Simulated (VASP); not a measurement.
Set up this calculation in VASP 6.6.1, as the native input.

- Task: single point
- Functional: PBE
- Potentials or basis: VASP PAW PBE potentials, release 64 (Si, O)
- Cutoff: 520 eV
- k mesh: 6 × 6 × 8
- Occupations: gaussian, width 0.01 eV
- Spin: no spin polarisation
- Dipole correction: no
- Further INCAR settings: ALGO = Normal; EDIFF = 1e-06; NBANDS = 25

The structure of SiO2 lies in POSCAR:

```
SiO2
1.0
    4.1773000000      0.0000000000      0.0000000000
    0.0000000000      4.1773000000      0.0000000000
    0.0000000000      0.0000000000      2.6652000000
Si O
2 4
Direct
    0.0000000000      0.0000000000      0.0000000000
    0.5000000000      0.5000000000      0.5000000000
    0.3059000000      0.3059000000      0.0037520636
    0.1941000000      0.8059000000      0.5000000000
    0.6941000000      0.6941000000      0.0000000000
    0.8059000000      0.1941000000      0.5000000000
```

The input as run:

INCAR

```
PREC = Accurate ; ENCUT = 520
EDIFF = 1E-6 ; ISMEAR = 0
SIGMA = 0.01 ; LREAL = False
LASPH = True ; NELM = 60
ALGO = Normal ; ISIF = 2
LWAVE = False ; LCHARG = True
GGA = PE ; LELF = True
LVHAR = True ; NBANDS = 25
```

KPOINTS

```
regular mesh
0
Gamma
  6 6 8
```

Potentials or basis: VASP PAW PBE potentials, release 64 (Si, O).

The run is started by

```sh
$ cat potpaw_PBE.64/Si/POTCAR potpaw_PBE.64/O/POTCAR > POTCAR
$ mpirun -np 1 vasp_std > vasp.out
```

It gave:

```json
{
  "Pressure": "11.4 GPa",
  "Largest force": "0.230 eV/Å",
  "Band gap on the k mesh": "5.62 eV"
}
```

Caveat: the cell stands under pressure.

It took 82 s on 1 thread of Intel Xeon 8259CL, with other jobs on the host, peak memory 0.2 GiB.
